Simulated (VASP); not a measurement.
Here is a VASP 6.6.1 calculation.

INCAR

```
SYSTEM = LaBe
  PREC = Accurate
  ENCUT = 600
  EDIFF = 1E-6
  ISMEAR = 0
  SIGMA = 0.1
  LREAL = .False.
  LASPH = .True.
  NELM = 200
  ALGO = Normal
  ISIF = 2
  LWAVE = .False.
  LCHARG = .False.
  GGA = PE
  NBANDS = 14
  GGA_COMPAT = .False.
  LMAXMIX = 6
```

The input KPOINTS:

```
regular mesh
0
Gamma
  6 6 4
  0 0 0
```

Contents of POSCAR:

```
LaBe
1.0
    3.5739639434      0.0000000000      0.0000000000
    0.0000000000      3.5739639434      0.0000000000
    0.0000000000      0.0000000000      3.6162623828
La Be
1 1
Direct
    0.5000000000      0.5000000000      0.5000000000
    0.0000000000      0.0000000000      0.0000000000
```

Potentials or basis: VASP PAW PBE potentials, release 64 (La, Be).

Command:

```bash
$ cat potpaw_PBE.64/La/POTCAR potpaw_PBE.64/Be/POTCAR > POTCAR
$ mpirun -np 1 vasp_std > vasp.out
```

Q: Estimate the pressure.

A: 0.0 GPa.

Q: Estimate the band gap on the k mesh.

A: Zero (an odd number of electrons rules out a gap without spin polarisation).

Stress tensor (GPa, compression positive):
```
 0.05  0.00  0.00
 0.00  0.05  0.00
 0.00  0.00 -0.13
```

Caveat: the k points lie up to 0.43 Å⁻¹ apart, too coarse for converged energies and pressures of a metal; spin-orbit coupling is left out, which moves the levels of the heavy elements.

Timing: the PBE single point behind this (2 atoms in its input) needed 27 s of wall time on one MPI rank of Intel Xeon 8481C. The host was shared with other jobs, which can slow a run.
